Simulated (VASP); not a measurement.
# Ge3Te2O (P4/nmm) in VASP: relaxation of cell and atoms with PBE

Aim: the relaxation of cell and atoms of Ge3Te2O with PBE.

Everything below comes from runs of VASP 6.6.1. Logs are shortened: lines on timing, memory, paths and dates and some standing lists are left out, and cuts for length are marked.

### Step 1. The cell of the first run

Symmetry: P4/nmm, No. 129, tetragonal system. Conventional cell: a = 4.000 Å, b = 4.000 Å, c = 16.300 Å, α = 90.00°, β = 90.00°, γ = 90.00°. Within 3.6 Å of Ge (site symmetry 4mm) lie 6 Te at 2.71 to 2.83 Å. Within 3.6 Å of Ge (site symmetry 4mm) lie 5 Te at 2.72 to 2.83 Å. Ge (site symmetry 4mm) has 4 O at 2.36 Å and 1 Te at 2.82 Å within 3.1 Å. Within 3.6 Å of Te (site symmetry 4mm) lie 6 Ge at 2.71 to 2.83 Å. Te (site symmetry 4mm) has 6 Ge at 2.72 to 2.83 Å within 3.6 Å. O (site symmetry -4m2) has 4 Ge at 2.36 Å and 4 O at 2.83 Å within 3.1 Å.

### Step 2. Relaxation of cell and atoms, PBE

The input, INCAR:

```
SYSTEM = Ge3Te2O
PREC = Accurate
ENCUT = 600
EDIFF = 1E-6
ISMEAR = 0
SIGMA = 0.15
LREAL = .False.
LASPH = .True.
NELM = 100
ALGO = Normal
ISIF = 3
LWAVE = .False.
LCHARG = .False.
GGA = PE
IBRION = 2
NSW = 36
EDIFFG = -0.08
```

The input, KPOINTS:

```
Automatic mesh
0
Gamma
  3 3 1
  0 0 0
```

The input, POSCAR:

```
Ge3Te2O
1.0
    4.0000000000      0.0000000000      0.0000000000
    0.0000000000      4.0000000000      0.0000000000
    0.0000000000      0.0000000000     16.3000000000
Ge Te O
6 4 2
Direct
    0.0000000000      0.5000000000      0.5830000000
    0.0000000000      0.5000000000      0.2500000000
    0.0000000000      0.5000000000      0.9230000000
    0.5000000000      0.0000000000      0.0770000000
    0.5000000000      0.0000000000      0.4170000000
    0.5000000000      0.0000000000      0.7500000000
    0.0000000000      0.5000000000      0.4170000000
    0.0000000000      0.5000000000      0.7500000000
    0.5000000000      0.0000000000      0.5830000000
    0.5000000000      0.0000000000      0.2500000000
    0.5000000000      0.5000000000      0.0000000000
    0.0000000000      0.0000000000      0.0000000000
```

Potentials or basis: VASP PAW PBE potentials, release 64 (Ge_d, Te, O).

Launch:

```console
$ cat potpaw_PBE.64/Ge_d/POTCAR potpaw_PBE.64/Te/POTCAR potpaw_PBE.64/O/POTCAR > POTCAR
$ mpirun -np 1 vasp_std > vasp.out
```

OUTCAR:

```text
SYSTEM = Ge3Te2O
   PREC = Accurate
   ENCUT = 600
   EDIFF = 1E-6
   ISMEAR = 0
   LREAL = .False.
   LASPH = .True.
   NELM = 100
   ISIF = 3
   GGA = PE
   IBRION = 2
   NSW = 36
   EDIFFG = -0.08

 ion  position               nearest neighbor table
   1  0.000  0.500  0.583-   7 2.71   8 2.72   9 2.83   9 2.83   9 2.83   9 2.83
   2  0.000  0.500  0.250-   7 2.72  10 2.83  10 2.83  10 2.83  10 2.83
   3  0.000  0.500  0.923-  11 2.36  12 2.36  12 2.36  11 2.36   8 2.82
   4  0.500  0.000  0.077-  11 2.36  12 2.36  11 2.36  12 2.36  10 2.82
   5  0.500  0.000  0.417-   9 2.71  10 2.72   7 2.83   7 2.83   7 2.83   7 2.83
   6  0.500  0.000  0.750-   9 2.72   8 2.83   8 2.83   8 2.83   8 2.83
   7  0.000  0.500  0.417-   1 2.71   2 2.72   5 2.83   5 2.83   5 2.83   5 2.83
   8  0.000  0.500  0.750-   1 2.72   3 2.82   6 2.83   6 2.83   6 2.83   6 2.83
   9  0.500  0.000  0.583-   5 2.71   6 2.72   1 2.83   1 2.83   1 2.83   1 2.83
  10  0.500  0.000  0.250-   5 2.72   4 2.82   2 2.83   2 2.83   2 2.83   2 2.83
  11  0.500  0.500  0.000-   3 2.36   4 2.36   4 2.36   3 2.36
  12  0.000  0.000  0.000-   3 2.36   4 2.36   3 2.36   4 2.36

  LATTYP: Found a simple tetragonal cell.
 ALAT       =     4.0000000000
 C/A-ratio  =     4.0750000000

  Lattice vectors:

 A1 = (   4.0000000000,   0.0000000000,   0.0000000000)
 A2 = (   0.0000000000,   4.0000000000,   0.0000000000)
 A3 = (   0.0000000000,   0.0000000000,  16.3000000000)

Analysis of symmetry for initial positions (statically):
=====================================================================
 Subroutine PRICEL returns:
 Original cell was already a primitive cell.

 Routine SETGRP: Setting up the symmetry group for a
 simple tetragonal supercell.

 Subroutine GETGRP returns: Found 16 space group operations
 (whereof  8 operations were pure point group operations)
 out of a pool of 16 trial point group operations.

The static configuration has the point symmetry D_2d.
 The point group associated with its full space group is D_4h.

Analysis of symmetry for dynamics (positions and initial velocities):
=====================================================================
 Subroutine PRICEL returns:
 Original cell was already a primitive cell.

 Routine SETGRP: Setting up the symmetry group for a
 simple tetragonal supercell.

 Subroutine GETGRP returns: Found 16 space group operations
 (whereof  8 operations were pure point group operations)
 out of a pool of 16 trial point group operations.

The dynamic configuration has the point symmetry D_2d.
 The point group associated with its full space group is D_4h.

 Subroutine INISYM returns: Found 16 space group operations
 (whereof  8 operations are pure point group operations),
 and found     1 'primitive' translations

----------------------------------------------------------------------------------------

                                     Primitive cell

  volume of cell :     260.8000

  direct lattice vectors                    reciprocal lattice vectors
     4.000000000  0.000000000  0.000000000     0.250000000  0.000000000  0.000000000
     0.000000000  4.000000000  0.000000000     0.000000000  0.250000000  0.000000000
     0.000000000  0.000000000 16.300000000     0.000000000  0.000000000  0.061349693

  length of vectors
     4.000000000  4.000000000 16.300000000     0.250000000  0.250000000  0.061349693

  position of ions in fractional coordinates (direct lattice)
     0.000000000  0.500000000  0.583000000
     0.000000000  0.500000000  0.250000000
     0.000000000  0.500000000  0.923000000
     0.500000000  0.000000000  0.077000000
     0.500000000  0.000000000  0.417000000
     0.500000000  0.000000000  0.750000000
     0.000000000  0.500000000  0.417000000
     0.000000000  0.500000000  0.750000000
     0.500000000  0.000000000  0.583000000
     0.500000000  0.000000000  0.250000000
     0.500000000  0.500000000  0.000000000
     0.000000000  0.000000000  0.000000000

  ion indices of the primitive-cell ions
   primitive index   ion index
                 1           1
                 2           2
                 3           3
                 4           4
                 5           5
                 6           6
                 7           7
                 8           8
                 9           9
                10          10
                11          11
                12          12

----------------------------------------------------------------------------------------

 KPOINTS: Automatic mesh

Automatic generation of k-mesh.
 Grid dimensions read from file:
 generate k-points for:    3    3    1

 Generating k-lattice:

  Cartesian coordinates                     Fractional coordinates (reciprocal lattice)
     0.083333333  0.000000000  0.000000000     0.333333333  0.000000000  0.000000000
     0.000000000  0.083333333  0.000000000     0.000000000  0.333333333  0.000000000
     0.000000000  0.000000000  0.061349693     0.000000000  0.000000000  1.000000000

  Length of vectors
     0.083333333  0.083333333  0.061349693

  Shift w.r.t. Gamma in fractional coordinates (k-lattice)
     0.000000000  0.000000000  0.000000000

 Subroutine IBZKPT returns following result:
 ===========================================

 Found      3 irreducible k-points:

 Following reciprocal coordinates:
            Coordinates               Weight
  0.000000  0.000000  0.000000      1.000000
  0.333333  0.000000  0.000000      4.000000
  0.333333  0.333333  0.000000      4.000000
   k-points           NKPTS =      3   k-points in BZ     NKDIM =      3   number of bands    NBANDS=     72
   number of dos      NEDOS =    301   number of ions     NIONS =     12
   total plane-waves  NPLWV = 143360
   dimension x,y,z NGX =    32 NGY =   32 NGZ =  140
   dimension x,y,z NGXF=    64 NGYF=   64 NGZF=  280
   ions per type =               6   4   2
   NGX,Y,Z   is equivalent  to a cutoff of  13.30, 13.30, 14.28 a.u.
   NGXF,Y,Z  is equivalent  to a cutoff of  26.60, 26.60, 28.56 a.u.
 SYSTEM =  Ge3Te2O
   PREC   = accura    normal or accurate (medium, high low for compatibility)
   ISTART =      0    job   : 0-new  1-cont  2-samecut
   ICHARG =      2    charge: 1-file 2-atom 10-const
   ISPIN  =      1    spin polarized calculation?
   LNONCOLLINEAR =      F non collinear calculations
   LSORBIT =      F    spin-orbit coupling
   LASPH  =      T    aspherical Exc in radial PAW
   ENCUT  =  600.0 eV  44.10 Ry    6.64 a.u.   7.99  7.99 32.56*2*pi/ulx,y,z
   NELM   =    100;   NELMIN=  2; NELMDL= -5     # of ELM steps
   EDIFF  = 0.1E-05   stopping-criterion for ELM
   LREAL  =      F    real-space projection
   EDIFFG = -.8E-01   stopping-criterion for IOM
   NSW    =     36    number of steps for IOM
   IBRION =      2    ionic relax: 0-MD 1-quasi-New 2-CG
   NFREE  =      1    steps in history (QN), initial steepest desc. (CG)
   ISIF   =      3    stress and relaxation
   ISYM   =      2    0-nonsym 1-usesym 2-fastsym
   POTIM  = 0.5000    time-step for ionic-motion
   TEBEG  =    0.0;   TEEND  =   0.0 temperature during run
   PSTRESS=    0.0 pullay stress
   NELECT =     120.0000    total number of electrons
   NUPDOWN=      -1.0000    fix difference up-down
   EMIN   =  10.00;   EMAX   =-10.00  energy-range for DOS
   EFERMI =   0.00;   METHOD = LEGACY
   ISMEAR =     0;   SIGMA  =   0.15  broadening in eV -4-tet -1-fermi 0-gaus
   EFERMI_NEDOS =   21; number of points for ismear=-14 and -15
   IALGO  =     38    algorithm
   IMIX   =      4    mixing-type and parameters
     AMIX     =   0.40;   BMIX     =  1.00
     AMIX_MAG =   1.60;   BMIX_MAG =  1.00
  volume/ion in A,a.u.               =      21.73       146.66
  Fermi-wavevector in a.u.,A,eV,Ry     =   1.263861  2.388351 21.733200  1.597345
  Thomas-Fermi vector in A             =   2.397196
   LORBIT       =      0    0 simple, 1 ext, 2 COOP (PROOUT), +10 PAW based schemes
   GGA     = PE    functional components
   LHFCALC =     F    Hartree Fock is set to
   AEXX    =    0.0000 exact exchange contribution
   IVDW    =     0    specifies the selected vdW correction
   LEPSILON=     F    determine dielectric tensor
   LRPA    =     F    only Hartree local field effects (RPA)
 conjugate gradient relaxation of ions
 non-spin polarized calculation
 Gauss-broadening in eV      SIGMA  =   0.15
  energy-cutoff  :      600.00
  volume of cell :      260.80
 maximum number of plane-waves:      8723
 NGX is ok and might be reduce to    32
   NGX = 15   NGY = 15   NGZ = 65

--------------------------------------- Ionic step        1  -------------------------------------------

 number of electron     119.9999945 magnetization

 Free energy of the ion-electron system (eV)
  ---------------------------------------------------
  ext. energy  EPLUGINS =         0.00000000
  ---------------------------------------------------
  free energy    TOTEN  =       -49.58575429 eV

  energy without entropy =      -49.56137335  energy(sigma->0) =      -49.57356382

 E-fermi :   6.6212     XC(G=0): -10.0968

 val. band max:        6.4604171372   @ k =   0.3333   0.0000   0.0000
 cond. band min:       6.7854322340   @ k =   0.3333   0.0000   0.0000
 fundamental gap:      0.3250150969
 Fermi energy:         6.6212071196

 k-point     1 :       0.0000    0.0000    0.0000
  band No.  band energies     occupation
      1     -18.7033      2.00000
      2     -18.7010      2.00000
      3     -18.6946      2.00000
      4     -18.6927      2.00000
      5     -18.6528      2.00000
      6     -18.6433      2.00000
[... 259 lines left out ...]
--------------------------------------- Ionic step        2  -------------------------------------------

 number of electron     120.0000072 magnetization

 E-fermi :   5.0910     XC(G=0):  -9.4351

 val. band max:        4.9379433113   @ k =   0.3333   0.0000   0.0000
 cond. band min:       5.2441068252   @ k =   0.3333   0.0000   0.0000
 fundamental gap:      0.3061635139
 Fermi energy:         5.0910250629

 k-point     1 :       0.0000    0.0000    0.0000
  band No.  band energies     occupation
      1     -19.9199      2.00000
      2     -19.9199      2.00000
      3     -19.9051      2.00000
      4     -19.9051      2.00000
      5     -19.9051      2.00000
      6     -19.9051      2.00000
[... 299 lines left out ...]
  FREE ENERGIE OF THE ION-ELECTRON SYSTEM (eV)
  ---------------------------------------------------
  free  energy   TOTEN  =       -52.4127370507 eV

  energy  without entropy=      -52.4027712538  energy(sigma->0) =      -52.40775415

[... ionic steps 4 to 13 ...]

--------------------------------------- Ionic step       14  -------------------------------------------

 number of electron     120.0000075 magnetization

------------------------ aborting loop because EDIFF is reached ----------------------------------------
[... 87 lines left out ...]
--------------------------------------- Ionic step       16  -------------------------------------------

 number of electron     120.0000059 magnetization

 Free energy of the ion-electron system (eV)
  ---------------------------------------------------
  ext. energy  EPLUGINS =         0.00000000
  ---------------------------------------------------
  free energy    TOTEN  =       -53.14746326 eV

  energy without entropy =      -53.14720520  energy(sigma->0) =      -53.14733423

 E-fermi :   4.7865     XC(G=0):  -9.0917

 val. band max:        4.4292027615   @ k =   0.3333   0.0000   0.0000
 cond. band min:       5.1438821300   @ k =   0.3333   0.0000   0.0000
 fundamental gap:      0.7146793685
 Fermi energy:         4.7865453365

 k-point     1 :       0.0000    0.0000    0.0000
  band No.  band energies     occupation
      1     -20.3319      2.00000
      2     -20.3311      2.00000
      3     -20.3271      2.00000
      4     -20.3269      2.00000
      5     -20.3219      2.00000
      6     -20.3218      2.00000
[... 253 lines left out ...]
  FREE ENERGIE OF THE ION-ELECTRON SYSTEM (eV)
  ---------------------------------------------------
  free  energy   TOTEN  =       -53.1474632609 eV

  energy  without entropy=      -53.1472051973  energy(sigma->0) =      -53.14733423

 reached required accuracy - stopping structural energy minimisation
```

It took 25 min on 1 thread of Intel Xeon 8259CL, shared host; peak memory 0.43 GiB.

Results:

```
Free energy                           : -53.1475 eV
Relaxed volume                        : 26.18 Å³/atom
Relaxed cell                          : a = 4.144 Å, b = 4.144 Å, c = 18.297 Å, α = 90.00°, β = 90.00°, γ = 90.00°
Space group after relaxing (to 0.1 Å) : P4/nmm (No. 129)
Energy gained by relaxing             : 296.8 meV/atom
Ionic steps                           : 16
Pressure after relaxing               : -0.1 GPa
Largest force after relaxing          : 0.061 eV/Å
Band gap on the k mesh                : 0.71 eV
```

Forces on the atoms (eV/Å):
```
Ge   0.000  0.000 -0.012
Ge   0.000  0.000 -0.033
Ge   0.000  0.000  0.053
Ge   0.000  0.000 -0.053
Ge   0.000  0.000  0.012
Ge   0.000  0.000  0.033
Te   0.000  0.000  0.059
Te   0.000  0.000 -0.061
Te   0.000  0.000 -0.059
Te   0.000  0.000  0.061
O    0.000  0.000  0.000
O    0.000  0.000  0.000
```

Stress tensor (GPa, compression positive):
```
-0.16  0.00  0.00
 0.00 -0.16  0.00
 0.00  0.00 -0.01
```

The path:
```tsv
step	energy change (eV)	largest force (eV/Å)	pressure (GPa)	volume (Å³)
1	0.0000	4.6589	6.90	260.80
2	-2.4956	2.6484	-0.55	297.63
3	-2.8270	1.9064	-2.97	317.64
4	-3.3358	0.3322	0.66	301.73
5	-3.3369	0.3089	0.85	300.95
6	-3.3982	0.3561	0.48	305.31
7	-3.4410	0.3463	-0.26	311.94
8	-3.4419	0.3365	-0.38	313.09
9	-3.4853	0.2990	-0.06	312.72
10	-3.5047	0.4743	0.42	312.28
11	-3.5387	0.2163	-0.35	317.17
12	-3.5389	0.1686	-0.55	318.05
13	-3.5556	0.1291	0.05	313.95
14	-3.5560	0.1272	0.03	314.40
15	-3.5611	0.0847	-0.07	314.26
16	-3.5617	0.0614	-0.11	314.19
```

Final structure:
```
CELL_PARAMETERS angstrom
4.14393 0.00000 0.00000
0.00000 4.14393 0.00000
0.00000 0.00000 18.29667
ATOMIC_POSITIONS crystal
Ge 0.00000 0.50000 0.59754
Ge 0.00000 0.50000 0.25957
Ge 0.00000 0.50000 0.95534
Ge 0.50000 0.00000 0.04466
Ge 0.50000 0.00000 0.40246
Ge 0.50000 0.00000 0.74043
Te 0.00000 0.50000 0.41292
Te 0.00000 0.50000 0.75686
Te 0.50000 0.00000 0.58708
Te 0.50000 0.00000 0.24314
O 0.50000 0.50000 0.00000
O 0.00000 0.00000 0.00000
```

Caveat: the k points lie up to 0.51 Å⁻¹ apart in the final cell; the volume moved by over 15 % at a fixed basis, so the end points are rough; spin-orbit coupling is left out, which moves the levels of the heavy elements; the relaxation stopped at a loose force limit of 0.08 eV/Å, so its end isn't a converged minimum.
